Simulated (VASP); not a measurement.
# V9Mo6W5 (P1) in VASP: single point with PBE

Aim: the single point of V9Mo6W5 with PBE.

All numbers are computed with VASP 6.6.1; they aren't measurements. Logs are shortened: lines on timing, memory, paths and dates and some standing lists are left out, and cuts for length are marked.

### 1 The cell of the first run

The typed cell holds 20 atoms: a = 6.695 Å, b = 6.726 Å, c = 6.722 Å, α = 82.51°, β = 82.38°, γ = 82.33°.

### 2 Single point, PBE

INCAR

```
SYSTEM = V9Mo6W5
PREC = Accurate
ENCUT = 520
EDIFF = 1E-6
ISMEAR = 0
SIGMA = 0.1
LREAL = Auto
LASPH = .TRUE.
NELM = 60
ALGO = Fast
ISIF = 2
LWAVE = .FALSE.
LCHARG = .FALSE.
GGA = PE
NBANDS = 152
ISYM = 0
```

KPOINTS

```
Automatic mesh
0
Gamma
  2 2 2
  0.5 0.5 0.5
```

POSCAR

```
V9Mo6W5
1.0
   -4.5910841461      4.5874659470     -1.6422154429
   -4.6134990739     -1.6590590789      4.6041798224
    1.6595698994      4.6088380060      4.6031369535
V Mo W
9 6 5
Direct
    0.0018320657      0.9950957739      0.9991891626
    0.1027967342      0.6015123168      0.0965708861
    0.4003161189      0.3996654120      0.4021080160
    0.4989456676     -0.0024126041      0.5008272691
    0.8991818134      0.9000947937      0.4003533742
    0.5955226114      0.6028857941      0.6014382421
    0.2022485802      0.7003870063      0.7004556268
    0.2985541244      0.3005776981      0.7963848480
    0.3977774637      0.8993131280      0.8972916887
    0.4938962934      0.5013866692      0.9963395987
    0.5984652975      0.0975092982      0.1000214723
    0.7975626368      0.2975083934      0.3004845946
    0.1054738353      0.0956938439      0.6024259163
    0.8008794090      0.7984925640      0.7966092586
    0.9037656549      0.3993418448      0.8990724518
    0.1998159889      0.1985957606      0.1982945356
    0.7009902442      0.6994931649      0.2020614822
    0.2975765239      0.7968652232      0.3015167011
    1.0032115185      0.5023946049      0.4986024481
    0.6958993242      0.1987667269      0.6982285207
```

Potentials or basis: VASP PAW PBE potentials, release 64 (V_sv, Mo_sv, W_sv).

Launch:

```
> cat potpaw_PBE.64/V_sv/POTCAR potpaw_PBE.64/Mo_sv/POTCAR potpaw_PBE.64/W_sv/POTCAR > POTCAR
> mpirun -np 1 vasp_std > vasp.out
```

OUTCAR:

```text
SYSTEM = V9Mo6W5
   PREC = Accurate
   ENCUT = 520
   EDIFF = 1E-6
   ISMEAR = 0
   LREAL = Auto
   LASPH = .TRUE.
   NELM = 60
   ISIF = 2
   GGA = PE
   ISYM = 0

 ion  position               nearest neighbor table
   1  0.002  0.995  0.999-  14 2.62  16 2.62   2 2.66   9 2.66  13 2.69   5 2.71  11 2.71  15 2.73
                            18 3.08  17 3.08  12 3.12  20 3.13
   2  0.103  0.602  0.097-  18 2.59  15 2.61  10 2.63   1 2.66   7 2.68  17 2.70  19 2.71  16 2.72
                            14 3.09  12 3.14
   3  0.400  0.400  0.402-   6 2.61  16 2.64   8 2.67  19 2.67  12 2.68  18 2.69   4 2.71  10 2.73
                            20 3.06  13 3.09  17 3.10  11 3.11
   4  0.499  0.998  0.501-  20 2.60  18 2.62  13 2.65   6 2.67   9 2.68   5 2.69  11 2.71   3 2.71
                            14 3.08  17 3.08  12 3.09  16 3.10
   5  0.899  0.900  0.400-  17 2.60  13 2.63  14 2.68  18 2.68  12 2.69   4 2.69  19 2.69   1 2.71
                            20 3.08  11 3.09  16 3.09
   6  0.596  0.603  0.601-  14 2.60   3 2.61   7 2.64   4 2.67  10 2.67  17 2.70  20 2.73  19 2.74
                            18 3.07  12 3.12  15 3.12
   7  0.202  0.700  0.700-   9 2.58  19 2.61   6 2.64  13 2.67   2 2.68  18 2.69  14 2.69   8 2.69
                            10 3.03  15 3.09
   8  0.299  0.301  0.796-  13 2.58  10 2.60  15 2.66   3 2.67  20 2.67   7 2.69   9 2.71  16 2.71
                            19 3.06  11 3.11
   9  0.398  0.899  0.897-   7 2.58  11 2.62   1 2.66   4 2.68  10 2.69  14 2.71   8 2.71  18 2.73
                            13 3.03  20 3.08  16 3.09  17 3.13
  10  0.494  0.501  0.996-   8 2.60   2 2.63  17 2.66   6 2.67   9 2.69   3 2.73  11 2.74  15 2.75
                             7 3.03  16 3.08  18 3.09  20 3.10  14 3.11  12 3.13
  11  0.598  0.098  0.100-  12 2.61   9 2.62  16 2.68  17 2.70   4 2.71  20 2.71   1 2.71  10 2.74
                             5 3.09  18 3.10  14 3.11   3 3.11   8 3.11  15 3.13
  12  0.798  0.298  0.300-  11 2.61  19 2.65   3 2.68   5 2.69  20 2.69  16 2.71  17 2.71  15 2.72
                             4 3.09   1 3.12   6 3.12  10 3.13  13 3.14   2 3.14
  13  0.105  0.096  0.602-   8 2.58   5 2.63   4 2.65   7 2.67   1 2.69  16 2.73  20 2.75  19 2.75
                             9 3.03  18 3.08   3 3.09  14 3.09  15 3.10  12 3.14
  14  0.801  0.798  0.797-   6 2.60   1 2.62   5 2.68   7 2.69  15 2.70  20 2.71   9 2.71  17 2.74
                            19 3.07   4 3.08  13 3.09   2 3.09  11 3.11  10 3.11
  15  0.904  0.399  0.899-   2 2.61  20 2.66   8 2.66  14 2.70  19 2.71  12 2.72   1 2.73  10 2.75
                            16 3.07   7 3.09  13 3.10  17 3.11   6 3.12  11 3.13
  16  0.200  0.199  0.198-   1 2.62   3 2.64  11 2.68  12 2.71  18 2.71   8 2.71   2 2.72  13 2.73
                            15 3.07  10 3.08   9 3.09   5 3.09   4 3.10  19 3.10
  17  0.701  0.699  0.202-   5 2.60  10 2.66  11 2.70   6 2.70   2 2.70  18 2.71  12 2.71  14 2.74
                             4 3.08  19 3.08   1 3.08   3 3.10  15 3.11   9 3.13
  18  0.298  0.797  0.302-   2 2.59   4 2.62   5 2.68   7 2.69   3 2.69  17 2.71  16 2.71   9 2.73
                            19 3.04   6 3.07  13 3.08   1 3.08  10 3.09  11 3.10
  19  0.003  0.502  0.499-   7 2.61  12 2.65   3 2.67   5 2.69  15 2.71   2 2.71   6 2.74  13 2.75
                            18 3.04   8 3.06  14 3.07  17 3.08  16 3.10  20 3.14
  20  0.696  0.199  0.698-   4 2.60  15 2.66   8 2.67  12 2.69  14 2.71  11 2.71   6 2.73  13 2.75
                             3 3.06   5 3.08   9 3.08  10 3.10   1 3.13  19 3.14

IMPORTANT INFORMATION: All symmetrisations will be switched off!
NOSYMM: (Re-)initialisation of all symmetry stuff for point group C_1.

----------------------------------------------------------------------------------------

                                     Primitive cell

  volume of cell :     295.3553

  direct lattice vectors                    reciprocal lattice vectors
    -4.591084146  4.587465947 -1.642215443    -0.097701970  0.097772161 -0.062668742
    -4.613499074 -1.659059079  4.604179822    -0.097121801 -0.062324995  0.097417528
     1.659569899  4.608838006  4.603136953     0.062287643  0.097220317  0.097445854

  length of vectors
     6.694756830  6.725720970  6.721936464     0.151764428  0.151020607  0.151086846

  position of ions in fractional coordinates (direct lattice)
     0.001832066  0.995095774  0.999189163
     0.102796734  0.601512317  0.096570886
     0.400316119  0.399665412  0.402108016
     0.498945668  0.997587396  0.500827269
     0.899181813  0.900094794  0.400353374
     0.595522611  0.602885794  0.601438242
[... 12 lines left out ...]
     0.003211519  0.502394605  0.498602448
     0.695899324  0.198766727  0.698228521

  ion indices of the primitive-cell ions
   primitive index   ion index
                 1           1
                 2           2
                 3           3
                 4           4
                 5           5
                 6           6
[... 12 lines left out ...]
                19          19
                20          20

----------------------------------------------------------------------------------------

 KPOINTS: Automatic mesh

Automatic generation of k-mesh.
 Grid dimensions read from file:
 generate k-points for:    2    2    2

 Generating k-lattice:

  Cartesian coordinates                     Fractional coordinates (reciprocal lattice)
    -0.048850985  0.048886080 -0.031334371     0.500000000  0.000000000  0.000000000
    -0.048560900 -0.031162497  0.048708764     0.000000000  0.500000000  0.000000000
     0.031143821  0.048610159  0.048722927    -0.000000000  0.000000000  0.500000000

  Length of vectors
     0.075882214  0.075510304  0.075543423

  Shift w.r.t. Gamma in fractional coordinates (k-lattice)
     0.500000000  0.500000000  0.500000000

 Subroutine IBZKPT returns following result:
 ===========================================

 Found      4 irreducible k-points:

 Following reciprocal coordinates:
            Coordinates               Weight
  0.250000  0.250000  0.250000      2.000000
 -0.250000  0.250000  0.250000      2.000000
  0.250000 -0.250000  0.250000      2.000000
 -0.250000 -0.250000  0.250000      2.000000
   k-points           NKPTS =      4   k-points in BZ     NKDIM =      4   number of bands    NBANDS=    152
   number of dos      NEDOS =    301   number of ions     NIONS =     20
   total plane-waves  NPLWV = 125000
   dimension x,y,z NGX =    50 NGY =   50 NGZ =   50
   dimension x,y,z NGXF=   100 NGYF=  100 NGZF=  100
   ions per type =               9   6   5
   NGX,Y,Z   is equivalent  to a cutoff of  12.42, 12.36, 12.37 a.u.
   NGXF,Y,Z  is equivalent  to a cutoff of  24.83, 24.72, 24.73 a.u.
 SYSTEM =  V9Mo6W5
   PREC   = accura    normal or accurate (medium, high low for compatibility)
   ISTART =      0    job   : 0-new  1-cont  2-samecut
   ICHARG =      2    charge: 1-file 2-atom 10-const
   ISPIN  =      1    spin polarized calculation?
   LNONCOLLINEAR =      F non collinear calculations
   LSORBIT =      F    spin-orbit coupling
   LASPH  =      T    aspherical Exc in radial PAW
   ENCUT  =  520.0 eV  38.22 Ry    6.18 a.u.  12.45 12.51 12.50*2*pi/ulx,y,z
   NELM   =     60;   NELMIN=  2; NELMDL= -5     # of ELM steps
   EDIFF  = 0.1E-05   stopping-criterion for ELM
   LREAL  =      T    real-space projection
   EDIFFG = 0.1E-04   stopping-criterion for IOM
   NSW    =      0    number of steps for IOM
   IBRION =     -1    ionic relax: 0-MD 1-quasi-New 2-CG
   NFREE  =      0    steps in history (QN), initial steepest desc. (CG)
   ISIF   =      2    stress and relaxation
   ISYM   =      0    0-nonsym 1-usesym 2-fastsym
   POTIM  = 0.5000    time-step for ionic-motion
   TEBEG  =    0.0;   TEEND  =   0.0 temperature during run
   PSTRESS=    0.0 pullay stress
   NELECT =     271.0000    total number of electrons
   NUPDOWN=      -1.0000    fix difference up-down
   EMIN   =  10.00;   EMAX   =-10.00  energy-range for DOS
   EFERMI =   0.00;   METHOD = LEGACY
   ISMEAR =     0;   SIGMA  =   0.10  broadening in eV -4-tet -1-fermi 0-gaus
   EFERMI_NEDOS =   21; number of points for ismear=-14 and -15
   IALGO  =     68    algorithm
   IMIX   =      4    mixing-type and parameters
     AMIX     =   0.40;   BMIX     =  1.00
     AMIX_MAG =   1.60;   BMIX_MAG =  1.00
  volume/ion in A,a.u.               =      14.77        99.66
  Fermi-wavevector in a.u.,A,eV,Ry     =   1.590803  3.006181 34.431630  2.530653
  Thomas-Fermi vector in A             =   2.689441
   LORBIT       =      0    0 simple, 1 ext, 2 COOP (PROOUT), +10 PAW based schemes
   GGA     = PE    functional components
   LHFCALC =     F    Hartree Fock is set to
   AEXX    =    0.0000 exact exchange contribution
   IVDW    =     0    specifies the selected vdW correction
   LEPSILON=     F    determine dielectric tensor
   LRPA    =     F    only Hartree local field effects (RPA)
 non-spin polarized calculation
 RMM-DIIS sequential band-by-band and
 Gauss-broadening in eV      SIGMA  =   0.10
  energy-cutoff  :      520.00
  volume of cell :      295.36
 maximum number of plane-waves:      7980
 NGX is ok and might be reduce to    50
   NGX = 25   NGY = 25   NGZ = 25

 number of electron     271.0000020 magnetization

 Free energy of the ion-electron system (eV)
  ---------------------------------------------------
  ext. energy  EPLUGINS =         0.00000000
  ---------------------------------------------------
  free energy    TOTEN  =      -212.49565760 eV

  energy without entropy =     -212.43099688  energy(sigma->0) =     -212.46332724

 E-fermi :  10.7933     XC(G=0): -13.2336

 val. band max:       10.7035991562   @ k =  -0.2500   0.2500   0.2500
 cond. band min:      10.8094369409   @ k =  -0.2500   0.2500   0.2500
 fundamental gap:      0.1058377848
 Fermi energy:        10.7932714973

 k-point     1 :       0.2500    0.2500    0.2500
  band No.  band energies     occupation
      1     -62.7290      2.00000
      2     -62.7138      2.00000
      3     -62.6787      2.00000
      4     -62.6368      2.00000
      5     -62.5154      2.00000
      6     -53.1013      2.00000
[... 139 lines left out ...]
    146      12.4502      0.00000
    147      12.5908      0.00000

 k-point     2 :      -0.2500    0.2500    0.2500
  band No.  band energies     occupation
      1     -62.7290      2.00000
      2     -62.7138      2.00000
      3     -62.6787      2.00000
      4     -62.6367      2.00000
      5     -62.5154      2.00000
      6     -53.0999      2.00000
[... 139 lines left out ...]
    146      12.3140      0.00000
    147      12.3417      0.00000

 k-point     3 :       0.2500   -0.2500    0.2500
  band No.  band energies     occupation
      1     -62.7290      2.00000
      2     -62.7138      2.00000
      3     -62.6787      2.00000
      4     -62.6367      2.00000
      5     -62.5154      2.00000
      6     -53.1012      2.00000
[... 139 lines left out ...]
    146      12.3108      0.00000
    147      12.3251      0.00000

 k-point     4 :      -0.2500   -0.2500    0.2500
  band No.  band energies     occupation
      1     -62.7290      2.00000
      2     -62.7138      2.00000
      3     -62.6787      2.00000
      4     -62.6368      2.00000
      5     -62.5154      2.00000
      6     -53.0999      2.00000
[... 139 lines left out ...]
    146      12.3058      0.00000
    147      12.3463      0.00000
 [bands above 147 left out]

------------------------ aborting loop because EDIFF is reached ----------------------------------------

  FORCE on cell =-STRESS in cart. coord.  units (eV):
  Direction    XX          YY          ZZ          XY          YZ          ZX
  --------------------------------------------------------------------------------------
  -------------------------------------------------------------------------------------
  Total        0.8687131      0.8370699      0.9382459     -0.0502800      0.0616467      0.0365208
  in kB        4.7124006      4.5407494      5.0895861     -0.2727479      0.3344075      0.1981099
  external PRESSURE =       4.7809120 kB  Pullay stress =       0.0000000 kB

 VOLUME and BASIS-vectors are now :
 -----------------------------------------------------------------------------
  energy-cutoff  :      520.00
  volume of cell :      295.36
      direct lattice vectors                 reciprocal lattice vectors
    -4.591084146  4.587465947 -1.642215443    -0.097701970  0.097772161 -0.062668742
    -4.613499074 -1.659059079  4.604179822    -0.097121801 -0.062324995  0.097417528
     1.659569899  4.608838006  4.603136953     0.062287643  0.097220317  0.097445854

 POSITION                                       TOTAL-FORCE (eV/Angst)
 -----------------------------------------------------------------------------------
     -2.94106      2.96258      9.17800         0.002626      0.008659     -0.004931
     -3.08676     -0.08129      3.04519        -0.012101     -0.007413      0.005051
     -3.01441      3.02662      3.03368        -0.000999      0.022795      0.006734
     -6.06191      2.94207      6.07907        -0.008108      0.011483      0.002890
     -7.61639      4.47682      4.51043        -0.001361     -0.017645      0.001885
     -4.51738      4.50365      4.56632         0.002857     -0.012330      0.003988
[... 12 lines left out ...]
     -1.50508      1.47921      4.60298        -0.006221     -0.010172      0.009180
     -2.95318      6.08067      2.98638         0.009014     -0.014087     -0.001015
 -----------------------------------------------------------------------------------
    total drift:                               -0.006133      0.003747     -0.002015

  FREE ENERGIE OF THE ION-ELECTRON SYSTEM (eV)
  ---------------------------------------------------
  free  energy   TOTEN  =      -212.4956575954 eV

  energy  without entropy=     -212.4309968812  energy(sigma->0) =     -212.46332724
```

It took 12 min on 1 thread of Oxide Virtual Turin-like, shared host; peak memory 0.4 GiB.

Results:

| Quantity | Value |
| --- | --- |
| Free energy | -212.4957 eV |
| Pressure | 0.5 GPa |
| Largest force | 0.025 eV/Å |

Forces in eV/Å, atoms in the order of the input:
```
V    0.003  0.009 -0.005
V   -0.012 -0.007  0.005
V   -0.001  0.023  0.007
V   -0.008  0.011  0.003
V   -0.001 -0.018  0.002
V    0.003 -0.012  0.004
V    0.008  0.017  0.001
V   -0.005 -0.011 -0.005
V    0.001 -0.023  0.000
Mo   0.017 -0.012 -0.002
Mo   0.007  0.005  0.005
Mo   0.010  0.001  0.002
Mo  -0.003  0.015  0.001
Mo  -0.004  0.004 -0.006
Mo  -0.010  0.024  0.000
W   -0.010 -0.008 -0.008
W   -0.009  0.007 -0.005
W    0.012  0.000 -0.006
W   -0.006 -0.010  0.009
W    0.009 -0.014 -0.001
```

Caveat: the k points lie up to 0.48 Å⁻¹ apart; spin-orbit coupling is left out, which moves the levels of the heavy elements.
